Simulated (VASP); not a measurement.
# CdSe (F-43m) in VASP: single point with r2SCAN

Aim: the single point of CdSe with r2SCAN.

Program: VASP 6.6.1. These are calculated values, not measurements. Logs are shortened: lines on timing, memory, paths and dates and some standing lists are left out, and cuts for length are marked.

### 1 The cell of the first run

The structure is cubic, space group F-43m (No. 216). Conventional cell: a = 6.141 Å, b = 6.141 Å, c = 6.141 Å, α = 90.00°, β = 90.00°, γ = 90.00°. Cd (site symmetry -43m) has 4 Se at 2.66 Å within 3.5 Å. Within 3.5 Å of Se (site symmetry -43m) lie 4 Cd at 2.66 Å.

### 2 Single point, r2SCAN

The input, POSCAR:

```
CdSe
1.0
    0.0000000000      6.1405420000      6.1405420000
    6.1405420000      0.0000000000      6.1405420000
    6.1405420000      6.1405420000      0.0000000000
Cd Se
8 8
Direct
    0.0000000000      0.0000000000      0.0000000000
    0.0000000000      0.0000000000      0.5000000000
    0.0000000000      0.5000000000      0.0000000000
    0.0000000000      0.5000000000      0.5000000000
    0.5000000000      0.0000000000      0.0000000000
    0.5000000000      0.0000000000      0.5000000000
    0.5000000000      0.5000000000      0.0000000000
    0.5000000000      0.5000000000      0.5000000000
    0.3750000000      0.3750000000      0.3750000000
    0.3750000000      0.3750000000      0.8750000000
    0.3750000000      0.8750000000      0.3750000000
    0.3750000000      0.8750000000      0.8750000000
    0.8750000000      0.3750000000      0.3750000000
    0.8750000000      0.3750000000      0.8750000000
    0.8750000000      0.8750000000      0.3750000000
    0.8750000000      0.8750000000      0.8750000000
```

The input, INCAR.step1:

```
SYSTEM = CdSe
PREC     = Accurate       ! precision mode
ENCUT    = 550            ! plane-wave cutoff, eV
ISMEAR   = 0              ! smearing method
SIGMA    = 0.02           ! smearing width, eV
LREAL    = .False.        ! projectors in reciprocal space
LASPH    = .True.         ! aspherical terms in the spheres
NELM     = 120            ! most SCF steps
NBANDS   = 86             ! bands
GGA      = PE             ! functional
ALGO     = Normal         ! electronic algorithm
EDIFF    = 1E-5           ! SCF threshold, eV
LWAVE    = .True.         ! write WAVECAR
LCHARG   = .False.        ! write CHGCAR
GGA_COMPAT= .False.
```

The input, INCAR.step2:

```
SYSTEM = CdSe
PREC     = Accurate       ! precision mode
ENCUT    = 550            ! plane-wave cutoff, eV
EDIFF    = 1E-6           ! SCF threshold, eV
ISMEAR   = 0              ! smearing method
SIGMA    = 0.02           ! smearing width, eV
LREAL    = .False.        ! projectors in reciprocal space
LASPH    = .True.         ! aspherical terms in the spheres
NELM     = 120            ! most SCF steps
ALGO     = Normal         ! electronic algorithm
ISIF     = 2              ! what is computed and relaxed
LWAVE    = .False.        ! write WAVECAR
LCHARG   = .False.        ! write CHGCAR
METAGGA  = R2SCAN         ! meta-GGA
LMIXTAU  = .True.       
NBANDS   = 86             ! bands
ISTART   = 1            
GGA_COMPAT= .False.
```

The input, KPOINTS:

```
Automatic mesh
0
Gamma
  2 2 2
  0 0 0
```

Potentials or basis: VASP PAW PBE potentials, release 64 (Cd, Se).

Command:

```bash
$ cat potpaw_PBE.64/Cd/POTCAR potpaw_PBE.64/Se/POTCAR > POTCAR
$ cp INCAR.step1 INCAR
$ mpirun -np 1 vasp_std > vasp.out
$ cp INCAR.step2 INCAR
$ mpirun -np 1 vasp_std > vasp.out
```

OUTCAR:

```text
SYSTEM = CdSe
   PREC = Accurate
   ENCUT = 550
   EDIFF = 1E-6
   ISMEAR = 0
   LREAL = .False.
   LASPH = .True.
   NELM = 120
   ISIF = 2
   METAGGA = R2SCAN
   ISTART = 1

 ion  position               nearest neighbor table
   1  0.000  0.000  0.000-  12 2.66  14 2.66  15 2.66  16 2.66
   2  0.000  0.000  0.500-  11 2.66  13 2.66  15 2.66  16 2.66
   3  0.000  0.500  0.000-  10 2.66  13 2.66  14 2.66  16 2.66
   4  0.000  0.500  0.500-   9 2.66  13 2.66  14 2.66  15 2.66
   5  0.500  0.000  0.000-  10 2.66  11 2.66  12 2.66  16 2.66
   6  0.500  0.000  0.500-   9 2.66  11 2.66  12 2.66  15 2.66
[... 8 lines left out ...]
  15  0.875  0.875  0.375-   1 2.66   2 2.66   4 2.66   6 2.66
  16  0.875  0.875  0.875-   1 2.66   2 2.66   3 2.66   5 2.66

  LATTYP: Found a face centered cubic cell.
 ALAT       =    12.2810840000

  Lattice vectors:

 A1 = (   0.0000000000,   6.1405420000,   6.1405420000)
 A2 = (   6.1405420000,   0.0000000000,   6.1405420000)
 A3 = (   6.1405420000,   6.1405420000,   0.0000000000)

Analysis of symmetry for initial positions (statically):
=====================================================================
 Subroutine PRICEL returns following result:

  LATTYP: Found a face centered cubic cell.
 ALAT       =     6.1405420000

  Lattice vectors:

 A1 = (   0.0000000000,   3.0702710000,   3.0702710000)
 A2 = (   3.0702710000,   0.0000000000,   3.0702710000)
 A3 = (   3.0702710000,   3.0702710000,   0.0000000000)

   8 primitive cells build up your supercell.

 Routine SETGRP: Setting up the symmetry group for a
 face centered cubic supercell.

 Subroutine GETGRP returns: Found 24 space group operations
 (whereof 24 operations were pure point group operations)
 out of a pool of 48 trial point group operations.

The static configuration has the point symmetry T_d .

Analysis of symmetry for dynamics (positions and initial velocities):
=====================================================================
 Subroutine PRICEL returns following result:

  LATTYP: Found a face centered cubic cell.
 ALAT       =     6.1405420000

  Lattice vectors:

 A1 = (   0.0000000000,   3.0702710000,   3.0702710000)
 A2 = (   3.0702710000,   0.0000000000,   3.0702710000)
 A3 = (   3.0702710000,   3.0702710000,   0.0000000000)

   8 primitive cells build up your supercell.

 Routine SETGRP: Setting up the symmetry group for a
 face centered cubic supercell.

 Subroutine GETGRP returns: Found 24 space group operations
 (whereof 24 operations were pure point group operations)
 out of a pool of 48 trial point group operations.

The dynamic configuration has the point symmetry T_d .

 Subroutine INISYM returns: Found 24 space group operations
 (whereof 24 operations are pure point group operations),
 and found     8 'primitive' translations

----------------------------------------------------------------------------------------

                                     Primitive cell

  volume of cell :      57.8842

  direct lattice vectors                    reciprocal lattice vectors
     0.000000000  3.070271000  3.070271000    -0.162852074  0.162852074  0.162852074
     3.070271000  0.000000000  3.070271000     0.162852074 -0.162852074  0.162852074
     3.070271000  3.070271000  0.000000000     0.162852074  0.162852074 -0.162852074

  length of vectors
     4.342018888  4.342018888  4.342018888     0.282068066  0.282068066  0.282068066

  position of ions in fractional coordinates (direct lattice)
     0.000000000  0.000000000  0.000000000
     0.750000000  0.750000000  0.750000000

  ion indices of the primitive-cell ions
   primitive index   ion index
                 1           1
                 2          16

----------------------------------------------------------------------------------------

 KPOINTS: Automatic mesh

Automatic generation of k-mesh.
 Grid dimensions read from file:
 generate k-points for:    2    2    2

 Generating k-lattice:

  Cartesian coordinates                     Fractional coordinates (reciprocal lattice)
    -0.040713018  0.040713018  0.040713018     0.500000000  0.000000000  0.000000000
     0.040713018 -0.040713018  0.040713018     0.000000000  0.500000000  0.000000000
     0.040713018  0.040713018 -0.040713018     0.000000000  0.000000000  0.500000000

  Length of vectors
     0.070517017  0.070517017  0.070517017

  Shift w.r.t. Gamma in fractional coordinates (k-lattice)
     0.000000000  0.000000000  0.000000000

 Subroutine IBZKPT returns following result:
 ===========================================

 Found      3 irreducible k-points:

 Following reciprocal coordinates:
            Coordinates               Weight
  0.000000  0.000000  0.000000      1.000000
  0.500000  0.000000  0.000000      4.000000
  0.500000  0.500000  0.000000      3.000000
   k-points           NKPTS =      3   k-points in BZ     NKDIM =      3   number of bands    NBANDS=     86
   number of dos      NEDOS =    301   number of ions     NIONS =     16
   total plane-waves  NPLWV = 343000
   dimension x,y,z NGX =    70 NGY =   70 NGZ =   70
   dimension x,y,z NGXF=   140 NGYF=  140 NGZF=  140
   ions per type =               8   8
   NGX,Y,Z   is equivalent  to a cutoff of  13.40, 13.40, 13.40 a.u.
   NGXF,Y,Z  is equivalent  to a cutoff of  26.80, 26.80, 26.80 a.u.
 SYSTEM =  CdSe
   PREC   = accura    normal or accurate (medium, high low for compatibility)
   ISTART =      1    job   : 0-new  1-cont  2-samecut
   ICHARG =      0    charge: 1-file 2-atom 10-const
   ISPIN  =      1    spin polarized calculation?
   LNONCOLLINEAR =      F non collinear calculations
   LSORBIT =      F    spin-orbit coupling
   LASPH  =      T    aspherical Exc in radial PAW
   ENCUT  =  550.0 eV  40.42 Ry    6.36 a.u.  16.61 16.61 16.61*2*pi/ulx,y,z
   NELM   =    120;   NELMIN=  2; NELMDL=  0     # of ELM steps
   EDIFF  = 0.1E-05   stopping-criterion for ELM
   LREAL  =      F    real-space projection
   EDIFFG = 0.1E-04   stopping-criterion for IOM
   NSW    =      0    number of steps for IOM
   IBRION =     -1    ionic relax: 0-MD 1-quasi-New 2-CG
   NFREE  =      0    steps in history (QN), initial steepest desc. (CG)
   ISIF   =      2    stress and relaxation
   ISYM   =      2    0-nonsym 1-usesym 2-fastsym
   POTIM  = 0.5000    time-step for ionic-motion
   TEBEG  =    0.0;   TEEND  =   0.0 temperature during run
   PSTRESS=    0.0 pullay stress
   NELECT =     144.0000    total number of electrons
   NUPDOWN=      -1.0000    fix difference up-down
   EMIN   =  10.00;   EMAX   =-10.00  energy-range for DOS
   EFERMI =   0.00;   METHOD = LEGACY
   ISMEAR =     0;   SIGMA  =   0.02  broadening in eV -4-tet -1-fermi 0-gaus
   EFERMI_NEDOS =   21; number of points for ismear=-14 and -15
   IALGO  =     38    algorithm
   IMIX   =      4    mixing-type and parameters
     AMIX     =   0.40;   BMIX     =  1.00
     AMIX_MAG =   1.60;   BMIX_MAG =  1.00
  volume/ion in A,a.u.               =      28.94       195.31
  Fermi-wavevector in a.u.,A,eV,Ry     =   1.109121  2.095935 16.737201  1.230150
  Thomas-Fermi vector in A             =   2.245657
   LORBIT       =      0    0 simple, 1 ext, 2 COOP (PROOUT), +10 PAW based schemes
   METAGGA = R2SCAN    functional components
   LHFCALC =     F    Hartree Fock is set to
   AEXX    =    0.0000 exact exchange contribution
   IVDW    =     0    specifies the selected vdW correction
   LEPSILON=     F    determine dielectric tensor
   LRPA    =     F    only Hartree local field effects (RPA)
 non-spin polarized calculation
 Gauss-broadening in eV      SIGMA  =   0.02
  energy-cutoff  :      550.00
  volume of cell :      463.07
 maximum number of plane-waves:     13600
 NGX is ok and might be reduce to    70

 number of electron     144.0000045 magnetization

 Free energy of the ion-electron system (eV)
  ---------------------------------------------------
  ext. energy  EPLUGINS =         0.00000000
  ---------------------------------------------------
  free energy    TOTEN  =      -287.01492324 eV

  energy without entropy =     -287.01492324  energy(sigma->0) =     -287.01492324

 E-fermi :   0.5810     XC(G=0):  -9.2838

 val. band max:        0.4423259535   @ k =   0.0000   0.0000   0.0000
 cond. band min:       1.4514010112   @ k =   0.0000   0.0000   0.0000
 fundamental gap:      1.0090750577
 Fermi energy:         0.5809627309

 k-point     1 :       0.0000    0.0000    0.0000
  band No.  band energies     occupation
      1     -12.4098      2.00000
      2     -12.0539      2.00000
      3     -12.0539      2.00000
      4     -12.0539      2.00000
      5     -12.0539      2.00000
      6     -11.9418      2.00000
[... 76 lines left out ...]
     83       4.5545      0.00000
     84       6.8989      0.00000

 k-point     2 :       0.5000    0.0000    0.0000
  band No.  band energies     occupation
      1     -12.2330      2.00000
      2     -12.2330      2.00000
      3     -11.9991      2.00000
      4     -11.9991      2.00000
      5     -11.9991      2.00000
      6     -11.9991      2.00000
[... 76 lines left out ...]
     83       5.9476      0.00000
     84       5.9476      0.00000

 k-point     3 :       0.5000    0.5000    0.0000
  band No.  band energies     occupation
      1     -12.1754      2.00000
      2     -12.1754      2.00000
      3     -12.0570      2.00000
      4     -12.0570      2.00000
      5     -12.0570      2.00000
      6     -12.0570      2.00000
[... 76 lines left out ...]
     83       5.9379      0.00000
     84       5.9379      0.00000
 [bands above 84 left out]

------------------------ aborting loop because EDIFF is reached ----------------------------------------

  FORCE on cell =-STRESS in cart. coord.  units (eV):
  Direction    XX          YY          ZZ          XY          YZ          ZX
  --------------------------------------------------------------------------------------
  -------------------------------------------------------------------------------------
  Total        0.6062728      0.6062728      0.6062728      0.0000000     -0.0000000      0.0000000
  in kB        2.0976284      2.0976284      2.0976284      0.0000000     -0.0000000      0.0000000
  external PRESSURE =       2.0976284 kB  Pullay stress =       0.0000000 kB

 VOLUME and BASIS-vectors are now :
 -----------------------------------------------------------------------------
  energy-cutoff  :      550.00
  volume of cell :      463.07
      direct lattice vectors                 reciprocal lattice vectors
     0.000000000  6.140542000  6.140542000    -0.081426037  0.081426037  0.081426037
     6.140542000  0.000000000  6.140542000     0.081426037 -0.081426037  0.081426037
     6.140542000  6.140542000  0.000000000     0.081426037  0.081426037 -0.081426037

 POSITION                                       TOTAL-FORCE (eV/Angst)
 -----------------------------------------------------------------------------------
      0.00000      0.00000      0.00000         0.000000      0.000000     -0.000000
      3.07027      3.07027      0.00000        -0.000000     -0.000000      0.000000
      3.07027      0.00000      3.07027        -0.000000     -0.000000     -0.000000
      6.14054      3.07027      3.07027         0.000000      0.000000     -0.000000
      0.00000      3.07027      3.07027         0.000000      0.000000      0.000000
      3.07027      6.14054      3.07027        -0.000000     -0.000000      0.000000
[... 8 lines left out ...]
      7.67568      7.67568     10.74595         0.000000      0.000000     -0.000000
     10.74595     10.74595     10.74595         0.000000      0.000000     -0.000000
 -----------------------------------------------------------------------------------
    total drift:                               -0.000000     -0.000000     -0.000000

  FREE ENERGIE OF THE ION-ELECTRON SYSTEM (eV)
  ---------------------------------------------------
  free  energy   TOTEN  =      -287.0149232402 eV

  energy  without entropy=     -287.0149232402  energy(sigma->0) =     -287.01492324
```

Run time: 8.1 min. Hardware: 1 thread of Intel Xeon 6975P-C (Granite Rapids), shared host; peak memory 0.78 GiB.

Results:

```yaml
Free_energy: -287.0149 eV
Pressure: 0.2 GPa
Band_gap_on_the_k_mesh: 1.01 eV
```

Caveat: the k points lie up to 0.44 Å⁻¹ apart; the PAW data sets were made with another functional, which shifts forces and pressure a little.
